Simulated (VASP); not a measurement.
# La (P6_3/mmc) in VASP: notebook, part 2 of 2

VASP 6.6.1. Earlier steps stand in the parts before.

### Step 3. Relaxation of cell and atoms, PBE, target pressure 65 GPa, at which the enthalpy is minimised

This run uses another cell than the first one, of 18.36 Å³/atom.

INCAR reads:

```
SYSTEM = La
PREC = Accurate
ENCUT = 600
EDIFF = 1E-7
ISMEAR = -1
SIGMA = 0.05
LREAL = .False.
LASPH = .True.
NELM = 100
ALGO = Normal
ISIF = 3
LWAVE = .False.
LCHARG = .False.
GGA = PE
IBRION = 2
NSW = 60
EDIFFG = -0.005
PSTRESS = 650.0
```

KPOINTS reads:

```
Automatic mesh
0
Gamma
  15 15 8
  0 0 0
```

POSCAR reads:

```
La
1.0
    2.9689885213      0.0000000000      0.0000000000
   -1.4844942606      2.5712194830      0.0000000000
    0.0000000000      0.0000000000      4.8097614044
La
2
Direct
    0.3333333333      0.6666666667      0.2500000000
    0.6666666667      0.3333333333      0.7500000000
```

Potentials or basis: VASP PAW PBE potentials, release 64 (La).

Run with:

```sh
$ cat potpaw_PBE.64/La/POTCAR > POTCAR
$ mpirun -np 1 vasp_std > vasp.out
```

OUTCAR:

```text
SYSTEM = La
   PREC = Accurate
   ENCUT = 600
   EDIFF = 1E-7
   ISMEAR = -1
   LREAL = .False.
   LASPH = .True.
   NELM = 100
   ISIF = 3
   GGA = PE
   IBRION = 2
   NSW = 60
   EDIFFG = -0.005
   PSTRESS = 650.0

 ion  position               nearest neighbor table
   1  0.333  0.667  0.250-   2 2.95   2 2.95   2 2.95   2 2.95   2 2.95   2 2.95
   2  0.667  0.333  0.750-   1 2.95   1 2.95   1 2.95   1 2.95   1 2.95   1 2.95

  LATTYP: Found a hexagonal cell.
 ALAT       =     2.9689885213
 C/A-ratio  =     1.6200000000

  Lattice vectors:

 A1 = (   2.9689885213,   0.0000000000,   0.0000000000)
 A2 = (  -1.4844942606,   2.5712194830,   0.0000000000)
 A3 = (   0.0000000000,   0.0000000000,   4.8097614044)

Analysis of symmetry for initial positions (statically):
=====================================================================
 Subroutine PRICEL returns:
 Original cell was already a primitive cell.

 Routine SETGRP: Setting up the symmetry group for a
 hexagonal supercell.

 Subroutine GETGRP returns: Found 24 space group operations
 (whereof 12 operations were pure point group operations)
 out of a pool of 24 trial point group operations.

The static configuration has the point symmetry D_3d.
 The point group associated with its full space group is D_6h.
[... 465 lines left out ...]
--------------------------------------- Ionic step        9  -------------------------------------------

 number of electron      22.0000002 magnetization

 Free energy of the ion-electron system (eV)
  ---------------------------------------------------
  ext. energy  EPLUGINS =         0.00000000
  ---------------------------------------------------
  free energy    TOTEN  =        -5.68729314 eV

  energy without entropy =       -5.67500012  energy(sigma->0) =       -5.68114663

 E-fermi :  17.6586     XC(G=0): -12.9603

 val. band max:       17.6113156246   @ k =   0.0667   0.0000   0.2500
 cond. band min:      17.6663613549   @ k =   0.4000   0.1333   0.2500
 fundamental gap:      0.0550457304
 Fermi energy:        17.6586243246

 k-point     1 :       0.0000    0.0000    0.0000
  band No.  band energies     occupation
      1     -16.5217      2.00000
      2     -14.5183      2.00000
      3      -2.7899      2.00000
      4       4.2521      2.00000
      5       4.2521      2.00000
      6       4.7842      2.00000
      7       5.1872      2.00000
      8       5.1872      2.00000
      9      15.5521      2.00000
     10      17.7543      0.25699
     11      18.0486      0.00082
     12      19.1178      0.00000
     13      19.1812      0.00000
     14      19.1812      0.00000
[... 401 lines left out ...]
      2     -13.4935      2.00000
      3      -1.8693      2.00000
      4      -0.7520      2.00000
      5       0.4633      2.00000
      6       0.7697      2.00000
      7       2.0526      2.00000
      8       2.2600      2.00000
      9      13.6861      2.00000
     10      16.5292      2.00000
     11      18.4729      0.00000
     12      19.1609      0.00000
     13      19.9172      0.00000
     14      20.0582      0.00000
     15      20.3964      0.00000

 [... further k-points ...]

------------------------ aborting loop because EDIFF is reached ----------------------------------------

  FORCE on cell =-STRESS in cart. coord.  units (eV):
  Direction    XX          YY          ZZ          XY          YZ          ZX
  --------------------------------------------------------------------------------------
  -------------------------------------------------------------------------------------
  Total       14.5610575     14.5610575     14.5589755      0.0000000      0.0000000      0.0000000
  in kB      650.0840896    650.0840896    649.9911391      0.0000000      0.0000000      0.0000000
  external PRESSURE =       0.0531061 kB  Pullay stress =     650.0000000 kB
[... 21 lines left out ...]
  energy  without entropy=       -5.6750001166  energy(sigma->0) =       -5.68114663

  enthalpy is  TOTEN    =         8.8718808161 eV   P V=       14.5591739526

 reached required accuracy - stopping structural energy minimisation
```

OSZICAR:

```text
N       E                     dE             d eps       ncg     rms          rms(c)
DAV:   1     0.236415891780E+03    0.23642E+03   -0.85991E+03  4138   0.257E+03
DAV:   2     0.345923851761E+02   -0.20182E+03   -0.19991E+03  6250   0.422E+02
DAV:   3    -0.225540668359E+01   -0.36848E+02   -0.35729E+02  7236   0.183E+02
[... 92 lines left out ...]
DAV:   3    -0.568729088077E+01    0.40677E-04   -0.18549E-04  7788   0.196E-01    0.867E-03
DAV:   4    -0.568729175877E+01   -0.87799E-06   -0.11377E-05  6836   0.351E-02    0.396E-03
DAV:   5    -0.568729270152E+01   -0.94275E-06   -0.25777E-06  7868   0.156E-02    0.238E-03
DAV:   6    -0.568729313038E+01   -0.42886E-06   -0.47653E-07  5050   0.103E-02    0.428E-04
DAV:   7    -0.568729313648E+01   -0.60986E-08   -0.40002E-08  3684   0.616E-03
   9 F= 0.88718808E+01 E0= 0.88780273E+01  d E =-.180427E-04
```

CONTCAR:

```text
La
   1.00000000000000
     2.9072762619666728    0.0000000000207235   -0.0000000000000000
    -1.4536381309164288    2.5177750986888783    0.0000000000000000
    -0.0000000000000000   -0.0000000000000000    4.9026481309222962
  La
     2
Direct
     0.3333333332999970    0.6666666667000030    0.2500000000000000
     0.6666666667000030    0.3333333332999970    0.7500000000000000

  0.00000000E+00  0.00000000E+00  0.00000000E+00
  0.00000000E+00  0.00000000E+00  0.00000000E+00
```

Wall time 4 min (1 thread of Intel Xeon 6975P-C (Granite Rapids), shared host); peak memory 0.26 GiB.

What came out:

```
Free energy                                                : -5.6873 eV
Relaxed volume                                             : 17.94 Å³/atom
Relaxed cell                                               : a = 2.907 Å, b = 2.907 Å, c = 4.903 Å, α = 90.00°, β = 90.00°, γ = 120.00°
Space group after relaxing (to 0.1 Å)                      : P6_3/mmc (No. 194)
Energy change on relaxing (the run minimises the enthalpy) : +134.5 meV/atom
Ionic steps                                                : 9
Pressure after relaxing                                    : 65.0 GPa
Band gap on the k mesh                                     : zero (bands 11 and 12 overlap by 4.00 eV)
```

Step by step:
| step | energy change (eV) | largest force (eV/Å) | pressure (GPa) | volume (Å³) |
| --- | --- | --- | --- | --- |
| 1 | 0.0000 | 0.0000 | 59.42 | 36.72 |
| 2 | 1.5847 | 0.0000 | 91.10 | 33.34 |
| 3 | 0.3869 | 0.0000 | 67.26 | 35.61 |
| 4 | 0.4157 | 0.0000 | 67.85 | 35.54 |
| 5 | 0.0178 | 0.0000 | 60.14 | 36.57 |
| 6 | 0.2745 | 0.0000 | 65.12 | 35.87 |
| 7 | 0.2772 | 0.0000 | 65.17 | 35.87 |
| 8 | 0.2532 | 0.0000 | 64.69 | 35.93 |
| 9 | 0.2689 | 0.0000 | 65.01 | 35.89 |

Final structure:
```xyz
2
Lattice="2.9073 0.0000 0.0000 -1.4536 2.5178 0.0000 0.0000 0.0000 4.9026" Properties=species:S:1:pos:R:3 pbc="T T T"
La    0.0000    1.6785    1.2257
La    1.4536    0.8393    3.6770
```

Caveat: the cell is relaxed towards a set pressure, so the run minimises the enthalpy, not the energy; spin-orbit coupling is left out, which moves the levels of the heavy elements.

The gap in the log of VASP goes by the Fermi energy; the results here count the filled bands.